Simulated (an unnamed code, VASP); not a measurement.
**Two plane-wave programs on MgSe**

```
CELL_PARAMETERS angstrom
0.00000 2.97354 2.91407
2.97354 0.00000 2.91407
2.97354 2.97354 0.00000
ATOMIC_POSITIONS crystal
Mg 0.00000 0.00000 0.00000
Se 0.25000 0.25000 0.25000
```

Change from the starting cell: uniaxial_z strain -2.0%.

Alike in both runs: task single point; functional r2SCAN; k mesh 8 × 8 × 8; no spin polarisation.

|  | VASP | unnamed code |
| --- | --- | --- |
| version | VASP 6.6.1 | unnamed code |
| potentials or method | VASP PAW PBE potentials, release 64 (Mg, Se) | plane waves, PAW |
| plane-wave cutoff (eV) | 660 | 500 |
| occupations | gaussian, width 0.01 eV | fixed |
| valence electrons in the cell | 8 | 26 |

The unnamed code gave:

| Quantity | Value |
| --- | --- |
| gap on the k mesh at the Fermi level (eV) | 3.39 |
| pressure (GPa) | 1.0 |
| traceless stress, the component that is largest in VASP (GPa) | 0.24 |

Problem. Which values does VASP return?

Solution. gap on the k mesh at the Fermi level (eV): 3.38; pressure (GPa): 0.8; traceless stress, the component that is largest in VASP (GPa): 0.24.

VASP's potentials were made for PBE, not for r2SCAN. VASP's potentials hold 8 valence electrons a cell and the unnamed code's 26, so a difference there can come from the potentials and not from the codes.

Cost of the runs:

|  | VASP | unnamed code |
| --- | --- | --- |
| wall time | not given | 4.2 s |
| run on | 1 core | 2 threads |
| processor | Intel Xeon 6975P-C (Granite Rapids) | AMD EPYC 7R13 (Zen 3) |
| launch command | `mpirun -np 1 vasp_std > vasp.out` | `dft run input.yaml --threads 2 --pin off --max-ram 29491MiB --backend cpu --events-out ev --progress --plain --runs-dir out` |

Each time is that of a single run on a host shared with other jobs, which can slow it. A run may also have computed things that aren't shown. The unnamed code was a development build.
